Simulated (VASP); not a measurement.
# NaCl (Fm-3m) in VASP: further runs

NaCl is run at these levels: PBE; tasks: single point, relaxation of cell and atoms.

Everything below comes from runs of VASP 6.6.1. Logs are shortened: lines on timing, memory, paths and dates and some standing lists are left out, and cuts for length are marked.

**1. The cell of the first run**

The structure is cubic, space group Fm-3m (No. 225). Conventional cell: a = 5.694 Å, b = 5.694 Å, c = 5.694 Å, α = 90.00°, β = 90.00°, γ = 90.00°. Na (site symmetry m-3m) has 6 Cl at 2.85 Å within 3.8 Å. Cl (site symmetry m-3m) has 6 Na at 2.85 Å within 3.8 Å.

**2. Single point, PBE**

Contents of INCAR:

```
PREC = Accurate
ENCUT = 500
EDIFF = 1E-6
ISMEAR = 0
SIGMA = 0.01
LREAL = False
LASPH = True
NELM = 120
ALGO = Normal
ISIF = 2
LWAVE = False
LCHARG = True
GGA = PE
LELF = True
LVHAR = True
NBANDS = 14
GGA_COMPAT = False
```

Contents of KPOINTS:

```
Automatic mesh
0
Gamma
  6 6 6
```

Contents of POSCAR:

```
NaCl
1.0
    0.0000000000      2.8471577988      2.8471577988
    2.8471577988      0.0000000000      2.8471577988
    2.8471577988      2.8471577988      0.0000000000
Na Cl
1 1
Direct
    0.0000000000      0.0000000000      0.0000000000
    0.5000000000      0.5000000000      0.5000000000
```

Potentials or basis: VASP PAW PBE potentials, release 64 (Na_pv, Cl).

The run is started by

```console
$ cat potpaw_PBE.64/Na_pv/POTCAR potpaw_PBE.64/Cl/POTCAR > POTCAR
$ mpirun -np 1 vasp_std > vasp.out
```

OUTCAR:

```text
PREC = Accurate
   ENCUT = 500
   EDIFF = 1E-6
   ISMEAR = 0
   LREAL = False
   LASPH = True
   NELM = 120
   ISIF = 2
   GGA = PE

 ion  position               nearest neighbor table
   1  0.000  0.000  0.000-
   2  0.500  0.500  0.500-

  LATTYP: Found a face centered cubic cell.
 ALAT       =     5.6943155976

  Lattice vectors:

 A1 = (   0.0000000000,   2.8471577988,   2.8471577988)
 A2 = (   2.8471577988,   0.0000000000,   2.8471577988)
 A3 = (   2.8471577988,   2.8471577988,   0.0000000000)

Analysis of symmetry for initial positions (statically):
=====================================================================
 Subroutine PRICEL returns:
 Original cell was already a primitive cell.

 Routine SETGRP: Setting up the symmetry group for a
 face centered cubic supercell.

 Subroutine GETGRP returns: Found 48 space group operations
 (whereof 48 operations were pure point group operations)
 out of a pool of 48 trial point group operations.

The static configuration has the point symmetry O_h .

Analysis of symmetry for dynamics (positions and initial velocities):
=====================================================================
 Subroutine PRICEL returns:
 Original cell was already a primitive cell.

 Routine SETGRP: Setting up the symmetry group for a
 face centered cubic supercell.

 Subroutine GETGRP returns: Found 48 space group operations
 (whereof 48 operations were pure point group operations)
 out of a pool of 48 trial point group operations.

The dynamic configuration has the point symmetry O_h .

 Subroutine INISYM returns: Found 48 space group operations
 (whereof 48 operations are pure point group operations),
 and found     1 'primitive' translations

----------------------------------------------------------------------------------------

                                     Primitive cell

  volume of cell :      46.1599

  direct lattice vectors                    reciprocal lattice vectors
     0.000000000  2.847157799  2.847157799    -0.175613730  0.175613730  0.175613730
     2.847157799  0.000000000  2.847157799     0.175613730 -0.175613730  0.175613730
     2.847157799  2.847157799  0.000000000     0.175613730  0.175613730 -0.175613730

  length of vectors
     4.026489173  4.026489173  4.026489173     0.304171902  0.304171902  0.304171902

  position of ions in fractional coordinates (direct lattice)
     0.000000000  0.000000000  0.000000000
     0.500000000  0.500000000  0.500000000

  ion indices of the primitive-cell ions
   primitive index   ion index
                 1           1
                 2           2

----------------------------------------------------------------------------------------

 KPOINTS: Automatic mesh

Automatic generation of k-mesh.
 Grid dimensions read from file:
 generate k-points for:    6    6    6

 Generating k-lattice:

  Cartesian coordinates                     Fractional coordinates (reciprocal lattice)
    -0.029268955  0.029268955  0.029268955     0.166666667  0.000000000  0.000000000
     0.029268955 -0.029268955  0.029268955     0.000000000  0.166666667  0.000000000
     0.029268955  0.029268955 -0.029268955     0.000000000  0.000000000  0.166666667

  Length of vectors
     0.050695317  0.050695317  0.050695317

  Shift w.r.t. Gamma in fractional coordinates (k-lattice)
     0.000000000  0.000000000  0.000000000

 Subroutine IBZKPT returns following result:
 ===========================================

 Found     16 irreducible k-points:

 Following reciprocal coordinates:
            Coordinates               Weight
  0.000000  0.000000  0.000000      1.000000
  0.166667  0.000000  0.000000      8.000000
  0.333333  0.000000  0.000000      8.000000
  0.500000  0.000000  0.000000      4.000000
  0.166667  0.166667  0.000000      6.000000
  0.333333  0.166667  0.000000     24.000000
[... 8 lines left out ...]
 -0.333333  0.333333  0.166667     24.000000
 -0.333333  0.500000  0.166667     12.000000
   k-points           NKPTS =     16   k-points in BZ     NKDIM =     16   number of bands    NBANDS=     14
   number of dos      NEDOS =    301   number of ions     NIONS =      2
   total plane-waves  NPLWV =  27000
   dimension x,y,z NGX =    30 NGY =   30 NGZ =   30
   dimension x,y,z NGXF=    60 NGYF=   60 NGZF=   60
   ions per type =               1   1
   NGX,Y,Z   is equivalent  to a cutoff of  12.39, 12.39, 12.39 a.u.
   NGXF,Y,Z  is equivalent  to a cutoff of  24.77, 24.77, 24.77 a.u.
 SYSTEM =  unknown system
   PREC   = accura    normal or accurate (medium, high low for compatibility)
   ISTART =      0    job   : 0-new  1-cont  2-samecut
   ICHARG =      2    charge: 1-file 2-atom 10-const
   ISPIN  =      1    spin polarized calculation?
   LNONCOLLINEAR =      F non collinear calculations
   LSORBIT =      F    spin-orbit coupling
   LASPH  =      T    aspherical Exc in radial PAW
   ENCUT  =  500.0 eV  36.75 Ry    6.06 a.u.   7.34  7.34  7.34*2*pi/ulx,y,z
   NELM   =    120;   NELMIN=  2; NELMDL= -5     # of ELM steps
   EDIFF  = 0.1E-05   stopping-criterion for ELM
   LREAL  =      F    real-space projection
   EDIFFG = 0.1E-04   stopping-criterion for IOM
   NSW    =      0    number of steps for IOM
   IBRION =     -1    ionic relax: 0-MD 1-quasi-New 2-CG
   NFREE  =      0    steps in history (QN), initial steepest desc. (CG)
   ISIF   =      2    stress and relaxation
   ISYM   =      2    0-nonsym 1-usesym 2-fastsym
   POTIM  = 0.5000    time-step for ionic-motion
   TEBEG  =    0.0;   TEEND  =   0.0 temperature during run
   PSTRESS=    0.0 pullay stress
   NELECT =      14.0000    total number of electrons
   NUPDOWN=      -1.0000    fix difference up-down
   EMIN   =  10.00;   EMAX   =-10.00  energy-range for DOS
   EFERMI =   0.00;   METHOD = LEGACY
   ISMEAR =     0;   SIGMA  =   0.01  broadening in eV -4-tet -1-fermi 0-gaus
   EFERMI_NEDOS =   21; number of points for ismear=-14 and -15
   IALGO  =     38    algorithm
   IMIX   =      4    mixing-type and parameters
     AMIX     =   0.40;   BMIX     =  1.00
     AMIX_MAG =   1.60;   BMIX_MAG =  1.00
  volume/ion in A,a.u.               =      23.08       155.75
  Fermi-wavevector in a.u.,A,eV,Ry     =   1.099924  2.078555 16.460772  1.209833
  Thomas-Fermi vector in A             =   2.236327
   LORBIT       =      0    0 simple, 1 ext, 2 COOP (PROOUT), +10 PAW based schemes
   GGA     = PE    functional components
   LHFCALC =     F    Hartree Fock is set to
   AEXX    =    0.0000 exact exchange contribution
   IVDW    =     0    specifies the selected vdW correction
   LEPSILON=     F    determine dielectric tensor
   LRPA    =     F    only Hartree local field effects (RPA)
 non-spin polarized calculation
 Gauss-broadening in eV      SIGMA  =   0.01
  energy-cutoff  :      500.00
  volume of cell :       46.16
 maximum number of plane-waves:      1211
 NGX is ok and might be reduce to    30

 number of electron      13.9999992 magnetization

 Free energy of the ion-electron system (eV)
  ---------------------------------------------------
  ext. energy  EPLUGINS =         0.00000000
  ---------------------------------------------------
  free energy    TOTEN  =        -6.77767766 eV

  energy without entropy =       -6.77767766  energy(sigma->0) =       -6.77767766

 E-fermi :  -0.8374     XC(G=0):  -8.0442

 val. band max:       -0.8943387148   @ k =   0.0000   0.0000   0.0000
 cond. band min:       4.1036583847   @ k =   0.0000   0.0000   0.0000
 fundamental gap:      4.9979970995
 Fermi energy:        -0.8373699611

 k-point     1 :       0.0000    0.0000    0.0000
  band No.  band energies     occupation
      1     -21.7703      2.00000
      2     -21.7703      2.00000
      3     -21.7703      2.00000
      4     -13.4904      2.00000
      5      -0.8943      2.00000
      6      -0.8943      2.00000
      7      -0.8943      2.00000
      8       4.1037      0.00000
      9      10.1947      0.00000
     10      10.1947      0.00000
     11      10.1947      0.00000
     12      12.3185      0.00000
     13      12.3185      0.00000
     14      13.8773      0.00000

 k-point     2 :       0.1667    0.0000    0.0000
  band No.  band energies     occupation
      1     -21.7767      2.00000
      2     -21.7708      2.00000
      3     -21.7708      2.00000
      4     -13.4163      2.00000
      5      -1.4681      2.00000
      6      -0.9591      2.00000
      7      -0.9591      2.00000
      8       4.8998      0.00000
      9       9.3948      0.00000
     10      10.4619      0.00000
     11      10.4619      0.00000
     12      11.9800      0.00000
     13      11.9800      0.00000
     14      14.8516      0.00000

 k-point     3 :       0.3333    0.0000    0.0000
  band No.  band energies     occupation
      1     -21.7894      2.00000
      2     -21.7718      2.00000
      3     -21.7718      2.00000
      4     -13.2621      2.00000
      5      -2.3571      2.00000
      6      -1.0829      2.00000
      7      -1.0829      2.00000
      8       6.0567      0.00000
      9       9.0545      0.00000
     10      10.2438      0.00000
     11      10.2438      0.00000
     12      13.0510      0.00000
     13      13.0510      0.00000
     14      14.1188      0.00000
[... 188 lines left out ...]
 k-point    15 :      -0.3333    0.3333    0.1667
  band No.  band energies     occupation
      1     -21.7877      2.00000
      2     -21.7801      2.00000
      3     -21.7758      2.00000
      4     -13.1364      2.00000
      5      -2.2947      2.00000
      6      -1.8273      2.00000
      7      -1.3982      2.00000
      8       7.9395      0.00000
      9       8.1345      0.00000
     10       8.9866      0.00000
     11      10.8446      0.00000
     12      13.1881      0.00000
     13      14.5437      0.00000
     14      15.6016      0.00000

 k-point    16 :      -0.3333    0.5000    0.1667
  band No.  band energies     occupation
      1     -21.7853      2.00000
      2     -21.7801      2.00000
      3     -21.7788      2.00000
      4     -13.1247      2.00000
      5      -2.2607      2.00000
      6      -1.7597      2.00000
      7      -1.5741      2.00000
      8       7.3825      0.00000
      9       7.9770      0.00000
     10       9.4784      0.00000
     11      11.0134      0.00000
     12      14.0602      0.00000
     13      15.1310      0.00000
     14      15.2656      0.00000

------------------------ aborting loop because EDIFF is reached ----------------------------------------

  FORCE on cell =-STRESS in cart. coord.  units (eV):
  Direction    XX          YY          ZZ          XY          YZ          ZX
  --------------------------------------------------------------------------------------
  -------------------------------------------------------------------------------------
  Total       -0.0087004     -0.0087004     -0.0087004      0.0000000     -0.0000000      0.0000000
  in kB       -0.3019856     -0.3019856     -0.3019856      0.0000000     -0.0000000      0.0000000
  external PRESSURE =      -0.3019856 kB  Pullay stress =       0.0000000 kB

 VOLUME and BASIS-vectors are now :
 -----------------------------------------------------------------------------
  energy-cutoff  :      500.00
  volume of cell :       46.16
      direct lattice vectors                 reciprocal lattice vectors
     0.000000000  2.847157799  2.847157799    -0.175613730  0.175613730  0.175613730
     2.847157799  0.000000000  2.847157799     0.175613730 -0.175613730  0.175613730
     2.847157799  2.847157799  0.000000000     0.175613730  0.175613730 -0.175613730

 POSITION                                       TOTAL-FORCE (eV/Angst)
 -----------------------------------------------------------------------------------
      0.00000      0.00000      0.00000         0.000000      0.000000     -0.000000
      2.84716      2.84716      2.84716         0.000000      0.000000      0.000000
 -----------------------------------------------------------------------------------
    total drift:                               -0.000000      0.000000      0.000000

  FREE ENERGIE OF THE ION-ELECTRON SYSTEM (eV)
  ---------------------------------------------------
  free  energy   TOTEN  =        -6.7776776569 eV

  energy  without entropy=       -6.7776776569  energy(sigma->0) =       -6.77767766
```

It took 9.4 s on 1 thread of AMD EPYC 7R43 (Zen 3), shared host; peak memory 0.13 GiB.

Results:

```
Free energy            : -6.7777 eV
Pressure               : 0.0 GPa
Band gap on the k mesh : 5.00 eV
```

Levels at points of the mesh, in eV from the valence-band top:
```
           k point  band 4  band 5  band 6  band 7  band 8  band 9  band 10  band 11
(0.00, 0.00, 0.00)  -12.60    0.00    0.00    0.00    5.00   11.09    11.09    11.09
(0.50, 0.00, 0.00)  -12.29   -1.84   -0.25   -0.25    7.22   10.39    10.90    10.90
(0.50, 0.50, 0.00)  -12.24   -1.58   -0.57   -0.57    7.45    8.10    11.12    14.52
```

PBE gaps usually lie below the measured ones, often by a third to a half.

[end of part 1 of 2]
